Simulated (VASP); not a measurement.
Set up this calculation in VASP 6.6.1, as the native input.

```yaml
Task: single point
Functional: PBE
Dispersion: D3(BJ)
Potentials_or_basis: VASP PAW PBE potentials, release 64 (Sb)
Cutoff: 520 eV
k_mesh: 9 × 9 × 1
Occupations: gaussian, width 0.05 eV
Spin: no spin polarisation
Dipole_correction: yes
Further_INCAR_settings: ALGO = Normal; EDIFF = 1e-07; NBANDS = 18
```

The structure of Sb lies in POSCAR:

```
Sb
1.0
    4.0686848921      0.0000000000      0.0000000000
   -2.0343424461      3.5235844766      0.0000000000
    0.0000000000      0.0000000000     20.8000277116
Sb
4
Direct
    0.3333333333      0.6666666667      0.2957262765
    0.6666666667      0.3333333333      0.2163458656
    0.6666666667      1.2222222222      0.5665476443
    0.3333333333      1.5555555556      0.4871651329
```

This cell differs from its parent crystal: layers slid over each other, then relaxed in part.

One way to write it, as run:

INCAR

```
PREC     = Accurate       # precision mode
ENCUT    = 520            # plane-wave cutoff, eV
EDIFF    = 1E-7           # SCF threshold, eV
ISMEAR   = 0              # smearing method
SIGMA    = 0.05           # smearing width, eV
LREAL    = F              # projectors in reciprocal space
LASPH    = T              # aspherical terms in the spheres
NELM     = 60             # most SCF steps
ALGO     = Normal         # electronic algorithm
ISIF     = 2              # what is computed and relaxed
LWAVE    = F              # write WAVECAR
LCHARG   = F              # write CHGCAR
LDIPOL   = T            
IDIPOL   = 3            
DIPOL    = 0.5 0.5 0.391
GGA      = PE             # functional
IVDW     = 12             # dispersion correction
NBANDS   = 18             # bands
```

KPOINTS

```
regular mesh
0
Gamma
  9 9 1
```

Potentials or basis: VASP PAW PBE potentials, release 64 (Sb).

The run is started by

```console
$ cat potpaw_PBE.64/Sb/POTCAR > POTCAR
$ mpirun -np 1 vasp_std > vasp.out
```

Results of the run:

* Largest force: 0.089 eV/Å
* Band gap on the k mesh: 0.89 eV (least direct gap 1.40 eV)
* Dispersion energy per atom: -0.286 eV

Caveat: the cell differs from its parent crystal (layers slid over each other, then relaxed in part); spin-orbit coupling is left out, which moves the levels of the heavy elements.

It took 3.4 min on 1 thread of Oxide Virtual Turin-like Processor, with other jobs on the host, peak memory 0.39 GiB.
